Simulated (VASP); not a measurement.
# InSb3 (Pm-3m) in VASP: a series of runs

Runs on InSb3. Level: PBE+D3(BJ). Tasks: single point.

Program: VASP 6.6.1. These are calculated values, not measurements. Logs are shortened: lines on timing, memory, paths and dates and some standing lists are left out, and cuts for length are marked.

### 1 The cell of the first run

Symmetry: Pm-3m, No. 221, cubic system. Conventional cell: a = 4.806 Å, b = 4.806 Å, c = 4.806 Å, α = 90.00°, β = 90.00°, γ = 90.00°. In (site symmetry m-3m) has 12 Sb at 3.40 Å within 4.5 Å. Sb (site symmetry 4/mmm) has 4 In at 3.40 Å and 8 Sb at 3.40 Å within 4.5 Å.

### 2 Single point, PBE+D3(BJ)

Contents of INCAR:

```
PREC = Accurate
ENCUT = 500
EDIFF = 1E-6
ISMEAR = 0
SIGMA = 0.1
LREAL = F
LASPH = T
NELM = 120
ALGO = Normal
ISIF = 2
LWAVE = F
LCHARG = F
GGA = PE
IVDW = 12
NBANDS = 22
GGA_COMPAT = F
```

Contents of KPOINTS:

```
regular mesh
0
Gamma
  4 4 4
```

Contents of POSCAR:

```
InSb3
1.0
    4.8063670000      0.0000000000      0.0000000000
    0.0000000000      4.8063670000      0.0000000000
    0.0000000000      0.0000000000      4.8063670000
In Sb
1 3
Direct
    0.0000000000      0.0000000000      0.0000000000
    0.5000000000      0.0000000000      0.5000000000
    0.0000000000      0.5000000000      0.5000000000
    0.5000000000      0.5000000000      0.0000000000
```

Potentials or basis: VASP PAW PBE potentials, release 64 (In_d, Sb).

On the command line:

```bash
$ cat potpaw_PBE.64/In_d/POTCAR potpaw_PBE.64/Sb/POTCAR > POTCAR
$ mpirun -np 1 vasp_std > vasp.out
```

OUTCAR:

```text
PREC = Accurate
   ENCUT = 500
   EDIFF = 1E-6
   ISMEAR = 0
   LREAL = F
   LASPH = T
   NELM = 120
   ISIF = 2
   GGA = PE
   IVDW = 12
 IVDW          = 12

 ion  position               nearest neighbor table
   1  0.000  0.000  0.000-   2 3.40   3 3.40   4 3.40   2 3.40   3 3.40   3 3.40   4 3.40   3 3.40
                             2 3.40   4 3.40   2 3.40   4 3.40
   2  0.500  0.000  0.500-   1 3.40   3 3.40   4 3.40   1 3.40   4 3.40   3 3.40   4 3.40   4 3.40
                             1 3.40   3 3.40   1 3.40   3 3.40
   3  0.000  0.500  0.500-   1 3.40   2 3.40   4 3.40   1 3.40   4 3.40   1 3.40   2 3.40   1 3.40
                             2 3.40   4 3.40   4 3.40   2 3.40
   4  0.500  0.500  0.000-   1 3.40   2 3.40   3 3.40   2 3.40   3 3.40   1 3.40   2 3.40   2 3.40
                             1 3.40   3 3.40   3 3.40   1 3.40

  LATTYP: Found a simple cubic cell.
 ALAT       =     4.8063670000

  Lattice vectors:

 A1 = (   4.8063670000,   0.0000000000,   0.0000000000)
 A2 = (   0.0000000000,   4.8063670000,   0.0000000000)
 A3 = (   0.0000000000,   0.0000000000,   4.8063670000)

Analysis of symmetry for initial positions (statically):
=====================================================================
 Subroutine PRICEL returns:
 Original cell was already a primitive cell.

 Routine SETGRP: Setting up the symmetry group for a
 simple cubic supercell.

 Subroutine GETGRP returns: Found 48 space group operations
 (whereof 48 operations were pure point group operations)
 out of a pool of 48 trial point group operations.

The static configuration has the point symmetry O_h .

Analysis of symmetry for dynamics (positions and initial velocities):
=====================================================================
 Subroutine PRICEL returns:
 Original cell was already a primitive cell.

 Routine SETGRP: Setting up the symmetry group for a
 simple cubic supercell.

 Subroutine GETGRP returns: Found 48 space group operations
 (whereof 48 operations were pure point group operations)
 out of a pool of 48 trial point group operations.

The dynamic configuration has the point symmetry O_h .

 Subroutine INISYM returns: Found 48 space group operations
 (whereof 48 operations are pure point group operations),
 and found     1 'primitive' translations

----------------------------------------------------------------------------------------

                                     Primitive cell

  volume of cell :     111.0327

  direct lattice vectors                    reciprocal lattice vectors
     4.806367000  0.000000000  0.000000000     0.208057354  0.000000000  0.000000000
     0.000000000  4.806367000  0.000000000     0.000000000  0.208057354  0.000000000
     0.000000000  0.000000000  4.806367000     0.000000000  0.000000000  0.208057354

  length of vectors
     4.806367000  4.806367000  4.806367000     0.208057354  0.208057354  0.208057354

  position of ions in fractional coordinates (direct lattice)
     0.000000000  0.000000000  0.000000000
     0.500000000  0.000000000  0.500000000
     0.000000000  0.500000000  0.500000000
     0.500000000  0.500000000  0.000000000

  ion indices of the primitive-cell ions
   primitive index   ion index
                 1           1
                 2           2
                 3           3
                 4           4

----------------------------------------------------------------------------------------

 KPOINTS: regular mesh

Automatic generation of k-mesh.
 Grid dimensions read from file:
 generate k-points for:    4    4    4

 Generating k-lattice:

  Cartesian coordinates                     Fractional coordinates (reciprocal lattice)
     0.052014338  0.000000000  0.000000000     0.250000000  0.000000000  0.000000000
     0.000000000  0.052014338  0.000000000     0.000000000  0.250000000  0.000000000
     0.000000000  0.000000000  0.052014338     0.000000000  0.000000000  0.250000000

  Length of vectors
     0.052014338  0.052014338  0.052014338

  Shift w.r.t. Gamma in fractional coordinates (k-lattice)
     0.000000000  0.000000000  0.000000000

 Subroutine IBZKPT returns following result:
 ===========================================

 Found     10 irreducible k-points:

 Following reciprocal coordinates:
            Coordinates               Weight
  0.000000  0.000000  0.000000      1.000000
  0.250000  0.000000  0.000000      6.000000
  0.500000  0.000000  0.000000      3.000000
  0.250000  0.250000  0.000000     12.000000
  0.500000  0.250000  0.000000     12.000000
  0.500000  0.500000  0.000000      3.000000
  0.250000  0.250000  0.250000      8.000000
  0.500000  0.250000  0.250000     12.000000
  0.500000  0.500000  0.250000      6.000000
  0.500000  0.500000  0.500000      1.000000
   k-points           NKPTS =     10   k-points in BZ     NKDIM =     10   number of bands    NBANDS=     22
   number of dos      NEDOS =    301   number of ions     NIONS =      4
   total plane-waves  NPLWV =  46656
   dimension x,y,z NGX =    36 NGY =   36 NGZ =   36
   dimension x,y,z NGXF=    72 NGYF=   72 NGZF=   72
   ions per type =               1   3
   NGX,Y,Z   is equivalent  to a cutoff of  12.45, 12.45, 12.45 a.u.
   NGXF,Y,Z  is equivalent  to a cutoff of  24.90, 24.90, 24.90 a.u.
 SYSTEM =  unknown system
   PREC   = accura    normal or accurate (medium, high low for compatibility)
   ISTART =      0    job   : 0-new  1-cont  2-samecut
   ICHARG =      2    charge: 1-file 2-atom 10-const
   ISPIN  =      1    spin polarized calculation?
   LNONCOLLINEAR =      F non collinear calculations
   LSORBIT =      F    spin-orbit coupling
   LASPH  =      T    aspherical Exc in radial PAW
   ENCUT  =  500.0 eV  36.75 Ry    6.06 a.u.   8.76  8.76  8.76*2*pi/ulx,y,z
   NELM   =    120;   NELMIN=  2; NELMDL= -5     # of ELM steps
   EDIFF  = 0.1E-05   stopping-criterion for ELM
   LREAL  =      F    real-space projection
   EDIFFG = 0.1E-04   stopping-criterion for IOM
   NSW    =      0    number of steps for IOM
   IBRION =     -1    ionic relax: 0-MD 1-quasi-New 2-CG
   NFREE  =      0    steps in history (QN), initial steepest desc. (CG)
   ISIF   =      2    stress and relaxation
   ISYM   =      2    0-nonsym 1-usesym 2-fastsym
   POTIM  = 0.5000    time-step for ionic-motion
   TEBEG  =    0.0;   TEEND  =   0.0 temperature during run
   PSTRESS=    0.0 pullay stress
   NELECT =      28.0000    total number of electrons
   NUPDOWN=      -1.0000    fix difference up-down
   EMIN   =  10.00;   EMAX   =-10.00  energy-range for DOS
   EFERMI =   0.00;   METHOD = LEGACY
   ISMEAR =     0;   SIGMA  =   0.10  broadening in eV -4-tet -1-fermi 0-gaus
   EFERMI_NEDOS =   21; number of points for ismear=-14 and -15
   IALGO  =     38    algorithm
   IMIX   =      4    mixing-type and parameters
     AMIX     =   0.40;   BMIX     =  1.00
     AMIX_MAG =   1.60;   BMIX_MAG =  1.00
  volume/ion in A,a.u.               =      27.76       187.32
  Fermi-wavevector in a.u.,A,eV,Ry     =   1.034294  1.954532 14.555018  1.069764
  Thomas-Fermi vector in A             =   2.168582
   LORBIT       =      0    0 simple, 1 ext, 2 COOP (PROOUT), +10 PAW based schemes
   GGA     = PE    functional components
   LHFCALC =     F    Hartree Fock is set to
   AEXX    =    0.0000 exact exchange contribution
   IVDW    =    12    specifies the selected vdW correction
   LEPSILON=     F    determine dielectric tensor
   LRPA    =     F    only Hartree local field effects (RPA)
 non-spin polarized calculation
 Gauss-broadening in eV      SIGMA  =   0.10
  energy-cutoff  :      500.00
  volume of cell :      111.03
 maximum number of plane-waves:      2872
 NGX is ok and might be reduce to    36

 number of electron      28.0000010 magnetization

 Free energy of the ion-electron system (eV)
  ---------------------------------------------------
  ext. energy  EPLUGINS =         0.00000000
  ---------------------------------------------------
  free energy    TOTEN  =       -14.24949932 eV

  energy without entropy =      -14.23572101  energy(sigma->0) =      -14.24261016

 E-fermi :   7.6317     XC(G=0): -10.0599

 val. band max:        7.6203538998   @ k =   0.5000   0.2500   0.2500
 cond. band min:       7.9660392396   @ k =   0.2500   0.2500   0.2500
 fundamental gap:      0.3456853398
 Fermi energy:         7.6317245910

 k-point     1 :       0.0000    0.0000    0.0000
  band No.  band energies     occupation
      1      -6.7738      2.00000
      2      -6.7738      2.00000
      3      -6.7586      2.00000
      4      -6.7586      2.00000
      5      -6.7586      2.00000
      6      -4.3220      2.00000
[... 14 lines left out ...]
     21      12.7403      0.00000
     22      13.0056      0.00000

 k-point     2 :       0.2500    0.0000    0.0000
  band No.  band energies     occupation
      1      -6.7711      2.00000
      2      -6.7660      2.00000
      3      -6.7641      2.00000
      4      -6.7641      2.00000
      5      -6.7585      2.00000
      6      -3.9463      2.00000
[... 14 lines left out ...]
     21      13.1217      0.00000
     22      13.3060      0.00000

 k-point     3 :       0.5000    0.0000    0.0000
  band No.  band energies     occupation
      1      -6.7696      2.00000
      2      -6.7696      2.00000
      3      -6.7685      2.00000
      4      -6.7585      2.00000
      5      -6.7584      2.00000
      6      -3.1460      2.00000
[... 14 lines left out ...]
     21      11.8484      0.00000
     22      13.8890      0.00000
[... 126 lines left out ...]
 k-point     9 :       0.5000    0.5000    0.2500
  band No.  band energies     occupation
      1      -6.7918      2.00000
      2      -6.7792      2.00000
      3      -6.7792      2.00000
      4      -6.7514      2.00000
      5      -6.7432      2.00000
      6      -1.4600      2.00000
[... 14 lines left out ...]
     21      13.4406      0.00000
     22      15.6711      0.00000

 k-point    10 :       0.5000    0.5000    0.5000
  band No.  band energies     occupation
      1      -6.7897      2.00000
      2      -6.7897      2.00000
      3      -6.7897      2.00000
      4      -6.7423      2.00000
      5      -6.7423      2.00000
      6      -1.1346      2.00000
[... 14 lines left out ...]
     21      14.2050      0.00000
     22      16.1622      0.00000

------------------------ aborting loop because EDIFF is reached ----------------------------------------

 Edisp (eV)   -1.82561

 E8    (eV) :    -0.8574

  FORCE on cell =-STRESS in cart. coord.  units (eV):
  Direction    XX          YY          ZZ          XY          YZ          ZX
  --------------------------------------------------------------------------------------
  -------------------------------------------------------------------------------------
  Total      -1.55562    -1.55562    -1.55562     0.00000    -0.00000    -0.00000
  in kB     -22.44722   -22.44722   -22.44722     0.00000    -0.00000    -0.00000
  external pressure =      -22.45 kB  Pullay stress =        0.00 kB

 VOLUME and BASIS-vectors are now :
 -----------------------------------------------------------------------------
  energy-cutoff  :      500.00
  volume of cell :      111.03
      direct lattice vectors                 reciprocal lattice vectors
     4.806367000  0.000000000  0.000000000     0.208057354  0.000000000  0.000000000
     0.000000000  4.806367000  0.000000000     0.000000000  0.208057354  0.000000000
     0.000000000  0.000000000  4.806367000     0.000000000  0.000000000  0.208057354

 POSITION                                       TOTAL-FORCE (eV/Angst)
 -----------------------------------------------------------------------------------
      0.00000      0.00000      0.00000         0.000000      0.000000      0.000000
      2.40318      0.00000      2.40318         0.000000      0.000000      0.000000
      0.00000      2.40318      2.40318         0.000000      0.000000      0.000000
      2.40318      2.40318      0.00000         0.000000      0.000000      0.000000
 -----------------------------------------------------------------------------------
    total drift:                                0.000000     -0.000000     -0.000000

  FREE ENERGIE OF THE ION-ELECTRON SYSTEM (eV)
  ---------------------------------------------------
  free  energy   TOTEN  =       -16.0751131064 eV

  energy  without entropy=      -16.0613347998  energy(sigma->0) =      -16.06822395
```

Run time: 15 s. Hardware: 1 thread of Intel Xeon 8481C, shared host; peak memory 0.22 GiB.

Results:

```
Free energy                : -16.0751 eV
Pressure                   : -2.2 GPa
Band gap on the k mesh     : zero (bands 14 and 15 overlap by 4.59 eV)
Dispersion energy per atom : -0.456 eV
```

Levels at points of the mesh, in eV from the Fermi level:
| k point | band 11 | band 12 | band 13 | band 14 | band 15 | band 16 | band 17 | band 18 |
| --- | --- | --- | --- | --- | --- | --- | --- | --- |
| (0.00, 0.00, 0.00) | -4.07 | -3.40 | 0.67 | 0.67 | 0.67 | 1.93 | 1.93 | 1.93 |
| (0.50, 0.00, 0.00) | -2.69 | -1.88 | -1.88 | -0.88 | -0.65 | 2.20 | 2.38 | 2.38 |
| (0.50, 0.50, 0.00) | -1.41 | -1.41 | -1.15 | -0.89 | -0.89 | -0.26 | 1.25 | 3.47 |
| (0.50, 0.50, 0.50) | -4.75 | -4.75 | -4.61 | 3.70 | 3.70 | 3.80 | 3.80 | 3.80 |

Caveat: spin-orbit coupling is left out, which moves the levels of the heavy elements.

### 3 Single point, PBE+D3(BJ)

This run uses another cell than the first one, of 26.51 Å³/atom.

Contents of INCAR:

```
  PREC = Accurate
  ENCUT = 520
  EDIFF = 1E-6
  ISMEAR = 0
  SIGMA = 0.15
  LREAL = F
  LASPH = T
  NELM = 60
  ALGO = Normal
  ISIF = 2
  LWAVE = F
  LCHARG = F
  GGA = PE
  IVDW = 12
  NBANDS = 22
```

Contents of KPOINTS:

```
Automatic mesh
0
Gamma
  10 10 10
```

Contents of POSCAR:

```
InSb3
1.0
    4.7333130259      0.0000000000      0.0000000000
    0.0000000000      4.7333130259      0.0000000000
    0.0000000000      0.0000000000      4.7333130259
In Sb
1 3
Direct
    0.0000000000      0.0000000000      0.0000000000
    0.5000000000      0.0000000000      0.5000000000
    0.0000000000      0.5000000000      0.5000000000
    0.5000000000      0.5000000000      0.0000000000
```

Potentials or basis: VASP PAW PBE potentials, release 64 (In_d, Sb).

On the command line:

```bash
$ cat potpaw_PBE.64/In_d/POTCAR potpaw_PBE.64/Sb/POTCAR > POTCAR
$ mpirun -np 1 vasp_std > vasp.out
```

It took 59 s on 1 thread of Intel Xeon 8481C, shared host; peak memory 0.29 GiB.

It converged, with:

| Item | Value |
| --- | --- |
| Free energy | -16.1280 eV |
| Pressure | -0.1 GPa |
| Band gap on the k mesh | zero (bands 14 and 15 overlap by 4.88 eV) |
| Dispersion energy per atom | -0.478 eV |

Levels at points of the mesh, in eV from the Fermi level:
| k point | band 11 | band 12 | band 13 | band 14 | band 15 | band 16 | band 17 | band 18 |
| --- | --- | --- | --- | --- | --- | --- | --- | --- |
| (0.00, 0.00, 0.00) | -4.46 | -3.53 | 0.52 | 0.52 | 0.52 | 1.83 | 1.83 | 1.83 |
| (0.50, 0.00, 0.00) | -3.01 | -2.18 | -2.18 | -1.14 | -0.89 | 2.28 | 2.33 | 2.33 |
| (0.50, 0.50, 0.00) | -1.60 | -1.60 | -1.40 | -1.12 | -1.12 | -0.33 | 1.04 | 3.49 |
| (0.50, 0.50, 0.50) | -5.18 | -5.18 | -4.83 | 3.76 | 3.76 | 3.85 | 3.85 | 3.85 |

Caveat: spin-orbit coupling is left out, which moves the levels of the heavy elements.

### 4 Single point, PBE+D3(BJ)

Contents of INCAR:

```
PREC = Accurate
ENCUT = 520
EDIFF = 1E-7
ISMEAR = 0
SIGMA = 0.15
LREAL = False
LASPH = True
NELM = 60
ALGO = Normal
ISIF = 2
LWAVE = False
LCHARG = False
GGA = PE
IVDW = 12
NBANDS = 38
```

Contents of KPOINTS:

```
Automatic mesh
0
Gamma
  10 8 8
```

Contents of POSCAR:

```
InSb3
1.0
   -4.7333130259      0.0000000000      0.0000000000
    0.0000000000      4.7333130259      4.7333130259
    0.0000000000      4.7333130259     -4.7333130259
In Sb
2 6
Direct
    1.0000000000      0.0000000000      0.0000000000
    1.0000000000      0.5000000000      0.5000000000
    0.5000000000      0.2500000000      0.7500000000
    0.5000000000      0.7500000000      0.2500000000
    0.0000000000      0.5000000000      0.0000000000
    0.0000000000      0.0000000000      0.5000000000
    0.5000000000      0.7500000000      0.7500000000
    0.5000000000      0.2500000000      0.2500000000
```

On the command line:

```bash
$ cat potpaw_PBE.64/In_d/POTCAR potpaw_PBE.64/Sb/POTCAR > POTCAR
$ mpirun -np 1 vasp_std > vasp.out
```

It took 10 min on 1 thread of Intel Xeon 8481C, shared host; peak memory 0.69 GiB.

The run converged. Its results:

```
Free energy                : -32.2546 eV
Pressure                   : -0.1 GPa
Band gap on the k mesh     : zero (bands 28 and 29 overlap by 1.86 eV)
Dispersion energy per atom : -0.478 eV
```

Levels at points of the mesh, in eV from the Fermi level:
```
           k point  band 26  band 27  band 28  band 29  band 30  band 31
(0.00, 0.00, 0.00)    -1.15    -1.15    -0.36     0.48     0.48     0.49
(0.50, 0.00, 0.00)    -2.21    -1.17    -0.92     2.26     2.30     2.30
(0.00, 0.50, 0.00)    -1.29    -0.50    -0.50     0.39     0.39     0.54
(0.50, 0.50, 0.00)    -1.24    -0.18    -0.18     1.13     1.13     1.90
(0.00, 0.50, 0.50)    -2.21    -1.17    -1.17    -0.92    -0.92     2.25
(0.50, 0.50, 0.50)    -1.43    -1.15    -1.15    -1.15    -1.15    -0.36
```

Caveat: spin-orbit coupling is left out, which moves the levels of the heavy elements.

### 5 Summary

| cell | k mesh | cutoff (eV) | smearing | gap on the mesh (eV) | pressure (GPa) |
| --- | --- | --- | --- | --- | --- |
| a = 4.806 Å, 4 atoms, atomic positions A | 4 × 4 × 4 | 500 | gaussian 0.1 eV | none | -2.2 |
| a = 4.733 Å, 4 atoms, atomic positions A | 10 × 10 × 10 | 520 | gaussian 0.15 eV | none | -0.1 |
| a = 4.733, b = 6.694, c = 6.694 Å, 8 atoms, atomic positions B | 10 × 8 × 8 | 520 | gaussian 0.15 eV | none | -0.1 |

Alike in all rows: task single point; level PBE+D3(BJ); potentials or basis VASP PAW PBE potentials, release 64 (In_d, Sb); no spin polarisation.

Caveats: spin-orbit coupling is left out, which moves the levels of the heavy elements.

Absolute energies hang on the potentials; compare differences alone.

The gap in the log of VASP goes by the Fermi energy; the results here count the filled bands.